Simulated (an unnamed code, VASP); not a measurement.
Two plane-wave programs on Zr2Ti3C5

```
Zr Ti C
1.0
    -1.59121    2.25756    7.92228
     1.59121   -2.25756    7.92228
     1.59121    2.25756   -7.92228
Zr Ti C
2 3 5
Direct
  0.19716 0.19716 0.00000
  0.80284 0.80284 0.00000
  0.40425 0.40425 0.00000
  0.00000 0.00000 0.00000
  0.59575 0.59575 0.00000
  0.90630 0.40630 0.50000
  0.50000 0.00000 0.50000
  0.09370 0.59370 0.50000
  0.69413 0.19413 0.50000
  0.30587 0.80587 0.50000
```

Alike in both runs: functional PBE; k mesh 6 × 6 × 6; occupations gaussian, width 0.1 eV; no spin polarisation.

The unnamed code relaxed the structure, and its values are those at the end. VASP's run is a single point on that final structure, the one shown.

```csv
,VASP,unnamed code
version,VASP 6.6.1,unnamed code
potentials or method,"VASP PAW PBE potentials, release 64 (Zr_sv, Ti_sv, C)","scalar-relativistic, plane waves, PAW"
plane-wave cutoff (eV),520,420
valence electrons in the cell,80,80
```

VASP gave:

```
gap on the k mesh at the Fermi level (eV) : none
pressure (GPa)                            : 0.1
```

Task: Which values does the unnamed code return?

Result: gap on the k mesh at the Fermi level (eV): none; pressure (GPa): -0.2.

A gap of «none» marks a metal or a gap that the smearing closes.

The k mesh is coarse, so the values compare programs but aren't converged.

Run times:

|  | unnamed code | VASP |
| --- | --- | --- |
| wall time | 95 s | not given |
| run on | 4 threads | 1 core |
| processor | Intel Xeon at 2.5 GHz (Skylake/Cascade Lake) | Intel Xeon Platinum 8259CL (Skylake/Cascade Lake) |
| launch command | `dft run input.yaml --threads 4 --pin off --max-ram 8192MiB --backend cpu --events-out ev --progress --plain --runs-dir out` | `mpirun -np 1 vasp_std > vasp.out` |

Each run was timed once on a host shared with other jobs, which can slow it. The unnamed code's time covers its whole relaxation, of 7 steps. The unnamed code was a development build.
